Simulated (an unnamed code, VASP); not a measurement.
# Two plane-wave programs on AlGaAs2

INCAR

```
SYSTEM = AlGaAs2
ALGO = Normal ; EDIFF = 1E-6
ENCUT = 500 ; GGA = PS
GGA_COMPAT = .FALSE. ; ISIF = 2
ISMEAR = 0 ; LASPH = .TRUE.
LCHARG = .FALSE. ; LREAL = .FALSE.
LWAVE = .FALSE. ; NBANDS = 21
NELM = 120 ; PREC = Accurate
SIGMA = 0.05
```

File KPOINTS:

```
k-points
0
G
  12 12 12
  0 0 0
```

POSCAR

```
AlGaAs2
1.0
    2.0056614335      1.1579691685      6.5458783057
   -2.0056614335      1.1579691685      6.5458783057
    0.0000000000     -2.3159383371      6.5458783057
Al Ga As
1 1 2
Direct
    0.9921204856      0.9921204856      0.9921204856
    0.5001941925      0.5001941925      0.5001941925
    0.1266082888      0.1266082888      0.1266082888
    0.6261949832      0.6261949832      0.6261949832
```

Input for the unnamed code:

```yaml
crystal:
  lattice:
    - [2.0056614335, 1.1579691685, 6.5458783057]
    - [-2.0056614335, 1.1579691685, 6.5458783057]
    - [0.0, -2.3159383371, 6.5458783057]
  atoms:
    - { symbol: Al, position: [0.9921204856, 0.9921204856, 0.9921204856] }
    - { symbol: Ga, position: [0.5001941925, 0.5001941925, 0.5001941925] }
    - { symbol: As, position: [0.1266082888, 0.1266082888, 0.1266082888] }
    - { symbol: As, position: [0.6261949832, 0.6261949832, 0.6261949832] }
basis:
  ecutwfc: 420
kpoints:
  mp_grid: { grid: [12, 12, 12] }
hamiltonian:
  xc: pbesol
scf:
  occupations: { method: gaussian, width: 0.05 }
output:
  forces: true
  stress: true
  eigenvalues: true
  write_density: true
  write_potential: true
  elf: true
  volumetric_format: npy
```

Change from the starting cell: mode 12 (358.0 1/cm) frozen in, largest displacement -0.150 Å.

Alike in both runs: task single point; functional PBEsol; k mesh 12 × 12 × 12; occupations gaussian, width 0.05 eV; no spin polarisation.

|  | VASP | unnamed code |
| --- | --- | --- |
| version | VASP 6.6.1 | unnamed code |
| potentials or method | VASP PAW PBE potentials, release 64 (Al, Ga_d, As) | scalar-relativistic, plane waves, PAW |
| plane-wave cutoff (eV) | 500 | 420 |
| valence electrons in the cell | 26 | 46 |

VASP gave:

| Quantity | Value |
| --- | --- |
| gap on the k mesh at the Fermi level (eV) | 0.63 |
| least direct gap on the mesh (eV) | 0.63 |
| pressure (GPa) | 0.5 |
| traceless stress, the component that is largest in VASP (GPa) | -2.44 |
| rms of the force components (eV/Å) | 0.504 |

**Question.** Which values does the unnamed code return?

**Answer.** gap on the k mesh at the Fermi level (eV): 0.62; least direct gap on the mesh (eV): 0.62; pressure (GPa): 0.3; traceless stress, the component that is largest in VASP (GPa): -2.38; rms of the force components (eV/Å): 0.500.

VASP's potentials were made for PBE, not for PBEsol. Atom by atom the forces differ by 0.005 eV/Å (rms over components). With one functional, cell and mesh, what is left measures potentials, basis and numerics. VASP's potentials hold 26 valence electrons a cell and the unnamed code's 46, so a difference there can come from the potentials and not from the codes.

Cost of the runs:

- unnamed code: 22 s of wall time on 2 threads of an Intel Xeon Platinum 8124M (Skylake/Cascade Lake), started by `dft run input.yaml --threads 2 --pin off --max-ram 5120MiB --backend cpu --events-out ev --progress --plain --runs-dir out`.

Each run was timed once on a shared host, so it is rough. A time includes anything else that the run computed. The unnamed code was a development build.
